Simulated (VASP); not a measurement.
Wanted: the native input for a VASP 6.6.1 run.

```
Task                   : single point
Functional             : PBE
Potentials or basis    : VASP PAW PBE potentials, release 64 (Zr_sv)
Cutoff                 : 520 eV
k mesh                 : 10 × 10 × 10
Occupations            : fermi-dirac, width 0.05 eV
Spin                   : no spin polarisation
Dipole correction      : no
Further INCAR settings : ALGO = Normal; EDIFF = 1e-07; NBANDS = 19
```

The structure of Zr lies in POSCAR:

```
Zr
1.0
    0.0000000000      3.1799522930      3.1799522930
    3.1799522930      0.0000000000      3.1799522930
    3.1799522930      3.1799522930      0.0000000000
Zr
2
Direct
    0.0000000000      0.0000000000      0.0000000000
    0.2500000000      0.2500000000      0.2500000000
```

This cell differs from its parent crystal: volume scaled by 1.04.

These files were run (other wordings do the same):

INCAR

```
SYSTEM = Zr
PREC = Accurate
ENCUT = 520
EDIFF = 1E-7
ISMEAR = -1
SIGMA = 0.05
LREAL = .False.
LASPH = .True.
NELM = 100
ALGO = Normal
ISIF = 2
LWAVE = .False.
LCHARG = .False.
GGA = PE
NBANDS = 19
```

KPOINTS

```
Automatic mesh
0
Gamma
  10 10 10
  0 0 0
```

Potentials or basis: VASP PAW PBE potentials, release 64 (Zr_sv).

Launch:

```console
$ cat potpaw_PBE.64/Zr_sv/POTCAR > POTCAR
$ mpirun -np 1 vasp_std > vasp.out
```

It gave:

The pressure is -1.3 GPa and the band gap on the k mesh is zero (band 12 reaches 5.32 eV, above the bottom of band 13 at 5.14 eV).

Run time: 64 s on 1 thread of Intel Xeon 6975P-C, on a shared host, peak memory 0.22 GiB.
